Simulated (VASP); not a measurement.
Here is a VASP 6.6.1 calculation.

INCAR

```
  PREC = Accurate
  ENCUT = 520
  EDIFF = 1E-8
  ISMEAR = -1
  SIGMA = 0.05
  LREAL = F
  LASPH = T
  NELM = 100
  ALGO = Fast
  ISIF = 2
  LWAVE = F
  LCHARG = F
  GGA = PE
  LEFG = T
  NBANDS = 36
```

The input KPOINTS:

```
regular mesh
0
Gamma
  8 8 9
```

The input POSCAR:

```
InBi
1.0
    5.0695149531      0.0000000000      0.0000000000
    0.0000000000      5.0695149531      0.0000000000
    0.0000000000      0.0000000000      4.9247299323
In Bi
2 2
Direct
    0.0000000000      0.0000000000      0.0000000000
    0.5000000000      0.5000000000      0.0000000000
    0.0000000000      0.5000000000      0.3855000000
    0.5000000000      0.0000000000      0.6145000000
```

Potentials or basis: VASP PAW PBE potentials, release 64 (In_d, Bi_d).

Launch:

```console
$ cat potpaw_PBE.64/In_d/POTCAR potpaw_PBE.64/Bi_d/POTCAR > POTCAR
$ mpirun -np 1 vasp_std > vasp.out
```

Q: Estimate the pressure.

A: -0.5 GPa.

Q: Estimate the largest force.

A: 0.124 eV/Å.

Electric field gradients, principal values (V/Å²):
| atom | least | middle | greatest (by size) |
| --- | --- | --- | --- |
| 1 In | 5.957 | 5.957 | -11.913 |
| 2 In | 5.957 | 5.957 | -11.913 |
| 3 Bi | 68.381 | 68.381 | -136.762 |
| 4 Bi | 68.381 | 68.381 | -136.762 |

Caveat: without QUAD_EFG the Cq values of the log hold for a quadrupole moment of 1 mb, not for the nuclei.

The VASP run behind this (4 atoms in its input) took 5.1 min of wall time on one MPI rank of Intel Xeon 6975P-C (Granite Rapids). The host was shared, so the time is rough.
